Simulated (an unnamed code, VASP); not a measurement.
Two plane-wave programs on Ga

```xyz
2
Lattice="1.4101 -4.1055 0.0000 1.4101 4.1055 0.0000 -0.1198 0.0000 3.3952" Properties=species:S:1:pos:R:3 pbc="T T T"
Ga    1.3802   -3.0298    0.8488
Ga    1.3203    3.0298    2.5464
```

Change from the starting cell: volume scaled by 1.06, PAW files.

Alike in both runs: task electric field gradients; functional PBEsol; k mesh 14 × 14 × 11; occupations fermi-dirac, width 0.03 eV; no spin polarisation.

|  | VASP | unnamed code |
| --- | --- | --- |
| version | VASP 6.6.1 | unnamed code |
| potentials or method | VASP PAW PBE potentials, release 64 (Ga_d) | PAW with the unnamed code's default frozen-core files, scalar-relativistic |
| plane-wave cutoff (eV) | 520 | 420 |
| valence electrons in the cell | 26 | 26 |

|  | VASP | unnamed code | unnamed code less VASP |
| --- | --- | --- | --- |
| pressure (GPa) | -4.4 | -4.4 | -0.05 |
| traceless stress, the component that is largest in VASP (GPa) | -0.05 | -0.05 | -0.001 |
| rms of the force components (eV/Å) | 0.088 | 0.088 | +0.0001 |
| size of Vzz on the site where it differs most (V/Å²) | 22.7 | 24.1 | +1.39 |

VASP's potentials were made for PBE, not for PBEsol. Atom by atom the forces differ by 0.000 eV/Å (rms over components).

Cost of the runs:

|  | VASP | unnamed code |
| --- | --- | --- |
| wall time | not given | 18 s |
| run on | 1 core | 1 thread |
| processor | AMD EPYC (Zen 3) | Arm Neoverse V2 |
| launch command | `mpirun -np 1 vasp_std > vasp.out` | `dft run input.yaml --threads 1 --pin off --max-ram 3072MiB --backend cpu --events-out ev --progress --plain --runs-dir out` |

Each time is that of a single run on a host shared with other jobs, which can slow it. A run may also have computed things that aren't shown. The unnamed code was a development build. These times show the scale of the cost.
